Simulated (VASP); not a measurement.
Runs of VASP 6.6.1 on AlP. The structure is cubic, space group F-43m (No. 216). Conventional cell: a = 5.479 Å, b = 5.479 Å, c = 5.479 Å, α = 90.00°, β = 90.00°, γ = 90.00°. Al (site symmetry -43m) has 4 P at 2.37 Å within 3.1 Å. Within 3.1 Å of P (site symmetry -43m) lie 4 Al at 2.37 Å. 

```tsv
task	level	potentials or basis	k mesh	cutoff (eV)	GW scheme	GW iterations	cutoff of the response function	frequency points	empty bands	gap on the mesh (eV)	pressure (GPa)
single point	LDA	VASP PAW LDA potentials, release 64 (Al, P)	4 × 4 × 4	500	-	-	-	-	-	1.43	-1.7
single point	r2SCAN	VASP PAW PBE potentials, release 64 (Al, P)	4 × 4 × 4	550	-	-	-	-	-	(b)	0.1
single point	PBE	VASP PAW PBE potentials, release 64 (Al, P)	8 × 8 × 8	500	-	-	-	-	-	1.60	1.3
single point	PBE	VASP PAW PBE potentials, release 64 (Al, P)	4 × 4 × 4	500	-	-	-	-	-	1.58	(a)
```

Alike in all rows: no spin polarisation; cell a = 3.874 Å, angles 60.0°, 2 atoms; smearing gaussian 0.01 eV.

Question: Estimate the missing entries.

Answer: (a) 1.7; (b) 1.91.

Caveats: some runs use coarse meshes; the PAW data sets were made with another functional, which shifts forces and pressure a little (some runs).

A k mesh can miss the band edges.

Wall times with 2 atoms in the input: LDA single point, 4.1 s; PBE single point (2 runs), 5 to 13 s each; r2SCAN single point, 31 s. They ran on one MPI rank of Intel Xeon 8259CL. Launch command: `mpirun -np 1 vasp_std > vasp.out`. This isn't a like-for-like benchmark. The hosts were shared, so the times are rough.
